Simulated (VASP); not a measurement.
# Ti (P6_3/mmc) in VASP: single point with BLYP

Aim: the single point of Ti with BLYP.

Program: VASP 6.6.1. These are calculated values, not measurements. Logs are shortened: lines on timing, memory, paths and dates and some standing lists are left out, and cuts for length are marked.

## (1) The cell of the first run

Symmetry: P6_3/mmc, No. 194, hexagonal system. Conventional cell: a = 2.837 Å, b = 2.837 Å, c = 4.492 Å, α = 90.00°, β = 90.00°, γ = 120.00°. Ti (site symmetry -6m2) has 12 Ti at 2.78 to 2.84 Å within 3.7 Å.

## (2) Single point, BLYP, collinear spin (15.66 Å³/atom)

Input file INCAR:

```
SYSTEM = Ti
PREC     = Accurate       ! precision mode
ENCUT    = 520            ! plane-wave cutoff, eV
EDIFF    = 1E-6           ! SCF threshold, eV
ISMEAR   = -1             ! smearing method
SIGMA    = 0.05           ! smearing width, eV
LREAL    = .False.        ! projectors in reciprocal space
LASPH    = .True.         ! aspherical terms in the spheres
NELM     = 150            ! most SCF steps
ALGO     = Normal         ! electronic algorithm
ISIF     = 2              ! what is computed and relaxed
LWAVE    = .False.        ! write WAVECAR
LCHARG   = .False.        ! write CHGCAR
ISPIN    = 2              ! spin polarisation
MAGMOM   = 1 1            ! initial moments
LORBIT   = 11             ! projections on sites
LMAXMIX  = 4              ! l up to which the mixer works
GGA      = B5             ! functional
ALDAX    = 1.0          
AGGAX    = 1.0          
AGGAC    = 1.0          
ALDAC    = 0.0          
NBANDS   = 23             ! bands
```

Input file KPOINTS:

```
regular mesh
0
Gamma
  20 20 11
  0 0 0
```

Input file POSCAR:

```
Ti
1.0
    2.8374466437      0.0000000000      0.0000000000
   -1.4187233219      2.4573008753      0.0000000000
    0.0000000000      0.0000000000      4.4922311962
Ti
2
Direct
    0.3333333333      0.6666666667      0.2500000000
    0.6666666667      0.3333333333      0.7500000000
```

Potentials or basis: VASP PAW PBE potentials, release 64 (Ti_sv).

Started as:

```console
$ cat potpaw_PBE.64/Ti_sv/POTCAR > POTCAR
$ mpirun -np 1 vasp_std > vasp.out
```

OUTCAR:

```text
SYSTEM = Ti
   PREC = Accurate
   ENCUT = 520
   EDIFF = 1E-6
   ISMEAR = -1
   LREAL = .False.
   LASPH = .True.
   NELM = 150
   ISIF = 2
   ISPIN = 2
   LORBIT = 11
   GGA = B5

 ion  position               nearest neighbor table
   1  0.333  0.667  0.250-   2 2.78   2 2.78   2 2.78   2 2.78   2 2.78   2 2.78
   2  0.667  0.333  0.750-   1 2.78   1 2.78   1 2.78   1 2.78   1 2.78   1 2.78

  LATTYP: Found a hexagonal cell.
 ALAT       =     2.8374466437
 C/A-ratio  =     1.5831949496

  Lattice vectors:

 A1 = (   2.8374466437,   0.0000000000,   0.0000000000)
 A2 = (  -1.4187233219,   2.4573008753,   0.0000000000)
 A3 = (   0.0000000000,   0.0000000000,   4.4922311962)

Analysis of symmetry for initial positions (statically):
=====================================================================
 Subroutine PRICEL returns:
 Original cell was already a primitive cell.

 Routine SETGRP: Setting up the symmetry group for a
 hexagonal supercell.

 Subroutine GETGRP returns: Found 24 space group operations
 (whereof 12 operations were pure point group operations)
 out of a pool of 24 trial point group operations.

The static configuration has the point symmetry D_3d.
 The point group associated with its full space group is D_6h.

Analysis of symmetry for dynamics (positions and initial velocities):
=====================================================================
 Subroutine PRICEL returns:
 Original cell was already a primitive cell.

 Routine SETGRP: Setting up the symmetry group for a
 hexagonal supercell.

 Subroutine GETGRP returns: Found 24 space group operations
 (whereof 12 operations were pure point group operations)
 out of a pool of 24 trial point group operations.

The dynamic configuration has the point symmetry D_3d.
 The point group associated with its full space group is D_6h.

Analysis of structural, dynamic, and magnetic symmetry:
=====================================================================
 Subroutine PRICEL returns:
 Original cell was already a primitive cell.

 Routine SETGRP: Setting up the symmetry group for a
 hexagonal supercell.

 Subroutine GETGRP returns: Found 24 space group operations
 (whereof 12 operations were pure point group operations)
 out of a pool of 24 trial point group operations.

The overall configuration has the point symmetry D_3d.
 The point group associated with its full space group is D_6h.

 Subroutine INISYM returns: Found 24 space group operations
 (whereof 12 operations are pure point group operations),
 and found     1 'primitive' translations

----------------------------------------------------------------------------------------

                                     Primitive cell

  volume of cell :      31.3219

  direct lattice vectors                    reciprocal lattice vectors
     2.837446644  0.000000000  0.000000000     0.352429535  0.203475287  0.000000000
    -1.418723322  2.457300875  0.000000000     0.000000000  0.406950573  0.000000000
     0.000000000  0.000000000  4.492231196     0.000000000  0.000000000  0.222606530

  length of vectors
     2.837446644  2.837446644  4.492231196     0.406950573  0.406950573  0.222606530

  position of ions in fractional coordinates (direct lattice)
     0.333333333  0.666666667  0.250000000
     0.666666667  0.333333333  0.750000000

  ion indices of the primitive-cell ions
   primitive index   ion index
                 1           1
                 2           2

----------------------------------------------------------------------------------------

 KPOINTS: regular mesh

Automatic generation of k-mesh.
 Grid dimensions read from file:
 generate k-points for:   20   20   11

 Generating k-lattice:

  Cartesian coordinates                     Fractional coordinates (reciprocal lattice)
     0.017621477  0.010173764  0.000000000     0.050000000  0.000000000  0.000000000
     0.000000000  0.020347529  0.000000000     0.000000000  0.050000000  0.000000000
     0.000000000  0.000000000  0.020236957     0.000000000  0.000000000  0.090909091

  Length of vectors
     0.020347529  0.020347529  0.020236957

  Shift w.r.t. Gamma in fractional coordinates (k-lattice)
     0.000000000  0.000000000  0.000000000

 Subroutine IBZKPT returns following result:
 ===========================================

 Found    264 irreducible k-points:

 Following reciprocal coordinates:
            Coordinates               Weight
  0.000000  0.000000  0.000000      1.000000
  0.050000 -0.000000  0.000000      6.000000
  0.100000 -0.000000  0.000000      6.000000
  0.150000  0.000000  0.000000      6.000000
  0.200000 -0.000000  0.000000      6.000000
  0.250000  0.000000  0.000000      6.000000
[... 16 lines left out ...]
  0.200000  0.100000  0.000000     12.000000
  0.250000  0.100000  0.000000     12.000000
 [... further k-points ...]
   k-points           NKPTS =    264   k-points in BZ     NKDIM =    264   number of bands    NBANDS=     23
   number of dos      NEDOS =    301   number of ions     NIONS =      2
   total plane-waves  NPLWV =  20736
   dimension x,y,z NGX =    24 NGY =   24 NGZ =   36
   dimension x,y,z NGXF=    48 NGYF=   48 NGZF=   72
   ions per type =               2
   NGX,Y,Z   is equivalent  to a cutoff of  14.06, 14.06, 13.32 a.u.
   NGXF,Y,Z  is equivalent  to a cutoff of  28.12, 28.12, 26.65 a.u.
 SYSTEM =  Ti
   PREC   = accura    normal or accurate (medium, high low for compatibility)
   ISTART =      0    job   : 0-new  1-cont  2-samecut
   ICHARG =      2    charge: 1-file 2-atom 10-const
   ISPIN  =      2    spin polarized calculation?
   LNONCOLLINEAR =      F non collinear calculations
   LSORBIT =      F    spin-orbit coupling
   LASPH  =      T    aspherical Exc in radial PAW
   ENCUT  =  520.0 eV  38.22 Ry    6.18 a.u.   5.28  5.28  8.35*2*pi/ulx,y,z
   NELM   =    150;   NELMIN=  2; NELMDL= -5     # of ELM steps
   EDIFF  = 0.1E-05   stopping-criterion for ELM
   LREAL  =      F    real-space projection
   EDIFFG = 0.1E-04   stopping-criterion for IOM
   NSW    =      0    number of steps for IOM
   IBRION =     -1    ionic relax: 0-MD 1-quasi-New 2-CG
   NFREE  =      0    steps in history (QN), initial steepest desc. (CG)
   ISIF   =      2    stress and relaxation
   ISYM   =      2    0-nonsym 1-usesym 2-fastsym
   POTIM  = 0.5000    time-step for ionic-motion
   TEBEG  =    0.0;   TEEND  =   0.0 temperature during run
   PSTRESS=    0.0 pullay stress
   NELECT =      24.0000    total number of electrons
   NUPDOWN=      -1.0000    fix difference up-down
   EMIN   =  10.00;   EMAX   =-10.00  energy-range for DOS
   EFERMI =   0.00;   METHOD = LEGACY
   ISMEAR =    -1;   SIGMA  =   0.05  broadening in eV -4-tet -1-fermi 0-gaus
   EFERMI_NEDOS =   21; number of points for ismear=-14 and -15
   IALGO  =     38    algorithm
   IMIX   =      4    mixing-type and parameters
     AMIX     =   0.40;   BMIX     =  1.00
     AMIX_MAG =   1.60;   BMIX_MAG =  1.00
  volume/ion in A,a.u.               =      15.66       105.69
  Fermi-wavevector in a.u.,A,eV,Ry     =   1.498060  2.830923 30.533972  2.244184
  Thomas-Fermi vector in A             =   2.609868
   LORBIT       =     11    0 simple, 1 ext, 2 COOP (PROOUT), +10 PAW based schemes
   GGA     = B5    functional components
   LHFCALC =     F    Hartree Fock is set to
   AEXX    =    0.0000 exact exchange contribution
   IVDW    =     0    specifies the selected vdW correction
   LEPSILON=     F    determine dielectric tensor
   LRPA    =     F    only Hartree local field effects (RPA)
 spin polarized calculation
  energy-cutoff  :      520.00
  volume of cell :       31.32
 maximum number of plane-waves:       857
 NGX is ok and might be reduce to    24

 number of electron      24.0000004 magnetization       0.0009230

 number of electron      24.0000004 magnetization      -0.0001475

 Free energy of the ion-electron system (eV)
  ---------------------------------------------------
  ext. energy  EPLUGINS =         0.00000000
  ---------------------------------------------------
  free energy    TOTEN  =       -13.34608412 eV

  energy without entropy =      -13.32999901  energy(sigma->0) =      -13.33804157

 E-fermi :   9.9407     XC(G=0): -11.4462

 val. band max:        9.9396179493   @ k =   0.4000   0.1500   0.3636
 cond. band min:       9.9426058155   @ k =   0.1500   0.0000   0.0909
 fundamental gap:      0.0029878662
 Fermi energy:         9.9407482465

 spin component 1

 k-point     1 :       0.0000    0.0000    0.0000
  band No.  band energies     occupation
      1     -46.5598      1.00000
      2     -46.3485      1.00000
      3     -23.4439      1.00000
      4     -22.5653      1.00000
      5     -22.5653      1.00000
      6     -22.4562      1.00000
[... 15 lines left out ...]
     22      25.2758      0.00000
     23      28.1974      0.00000

 k-point     2 :       0.0500   -0.0000    0.0000
  band No.  band energies     occupation
      1     -46.5560      1.00000
      2     -46.3470      1.00000
      3     -23.4362      1.00000
      4     -22.5814      1.00000
      5     -22.5707      1.00000
      6     -22.4594      1.00000
[... 15 lines left out ...]
     22      25.3139      0.00000
     23      28.1244      0.00000
[... 544 lines left out ...]
     22      22.5184      0.00000
     23      24.0529      0.00000

 k-point    24 :       0.2500    0.1000    0.0000
  band No.  band energies     occupation
      1     -46.4429      1.00000
      2     -46.3123      1.00000
      3     -23.1889      1.00000
      4     -22.9942      1.00000
      5     -22.8856      1.00000
      6     -22.7017      1.00000
[... 15 lines left out ...]
     22      21.2483      0.00000
     23      23.2974      0.00000

 [... further k-points ...]

 spin component 2

 k-point     1 :       0.0000    0.0000    0.0000
  band No.  band energies     occupation
      1     -46.5599      1.00000
      2     -46.3486      1.00000
      3     -23.4440      1.00000
      4     -22.5653      1.00000
      5     -22.5653      1.00000
      6     -22.4563      1.00000
[... 15 lines left out ...]
     22      25.2758      0.00000
     23      28.2020      0.00000

 k-point     2 :       0.0500   -0.0000    0.0000
  band No.  band energies     occupation
      1     -46.5561      1.00000
      2     -46.3471      1.00000
      3     -23.4363      1.00000
      4     -22.5814      1.00000
      5     -22.5707      1.00000
      6     -22.4595      1.00000
[... 15 lines left out ...]
     22      25.3138      0.00000
     23      28.1230      0.00000
[... 544 lines left out ...]
     22      22.5184      0.00000
     23      24.0529      0.00000

 k-point    24 :       0.2500    0.1000    0.0000
  band No.  band energies     occupation
      1     -46.4430      1.00000
      2     -46.3124      1.00000
      3     -23.1890      1.00000
      4     -22.9943      1.00000
      5     -22.8857      1.00000
      6     -22.7018      1.00000
[... 15 lines left out ...]
     22      21.2482      0.00000
     23      23.2974      0.00000

 [... further k-points ...]

------------------------ aborting loop because EDIFF is reached ----------------------------------------

  FORCE on cell =-STRESS in cart. coord.  units (eV):
  Direction    XX          YY          ZZ          XY          YZ          ZX
  --------------------------------------------------------------------------------------
  -------------------------------------------------------------------------------------
  Total        3.2431816      3.2431816      3.3148150     -0.0000000      0.0000000      0.0000000
  in kB      165.8951583    165.8951583    169.5593473     -0.0000000      0.0000000      0.0000000
  external PRESSURE =     167.1165546 kB  Pullay stress =       0.0000000 kB

 VOLUME and BASIS-vectors are now :
 -----------------------------------------------------------------------------
  energy-cutoff  :      520.00
  volume of cell :       31.32
      direct lattice vectors                 reciprocal lattice vectors
     2.837446644  0.000000000  0.000000000     0.352429535  0.203475287  0.000000000
    -1.418723322  2.457300875  0.000000000     0.000000000  0.406950573  0.000000000
     0.000000000  0.000000000  4.492231196     0.000000000  0.000000000  0.222606530

 POSITION                                       TOTAL-FORCE (eV/Angst)
 -----------------------------------------------------------------------------------
     -0.00000      1.63820      1.12306        -0.000000     -0.000000      0.000000
      1.41872      0.81910      3.36917         0.000000      0.000000      0.000000
 -----------------------------------------------------------------------------------
    total drift:                               -0.000000      0.000000     -0.000000

  FREE ENERGIE OF THE ION-ELECTRON SYSTEM (eV)
  ---------------------------------------------------
  free  energy   TOTEN  =       -13.3460841240 eV

  energy  without entropy=      -13.3299990084  energy(sigma->0) =      -13.33804157

 total charge

# of ion       s       p       d       tot
------------------------------------------
    1        2.274   6.135   2.028  10.436
    2        2.274   6.135   2.028  10.436
--------------------------------------------------
tot          4.547  12.269   4.055  20.872

 magnetization (x)

# of ion       s       p       d       tot
------------------------------------------
    1       -0.000  -0.000  -0.000  -0.000
    2       -0.000  -0.000  -0.000  -0.000
--------------------------------------------------
tot         -0.000  -0.000  -0.000  -0.000
```

It took 5.1 min on 1 thread of Intel Xeon 8481C, shared host; peak memory 0.36 GiB.

What came out:

| Quantity | Value |
| --- | --- |
| Free energy | -13.3461 eV |
| Pressure | 16.7 GPa |
| Band gap on the k mesh | zero (filled and empty bands overlap) |
| Net moment | 0.00 μB per cell |
| Valence electrons inside the program's atomic spheres | Ti 10.44 |

Stress tensor (GPa, compression positive):
```
16.59  0.00  0.00
 0.00 16.59  0.00
 0.00  0.00 16.96
```

Caveat: the cell stands under pressure; the PAW data sets were made with another functional, which shifts forces and pressure a little.
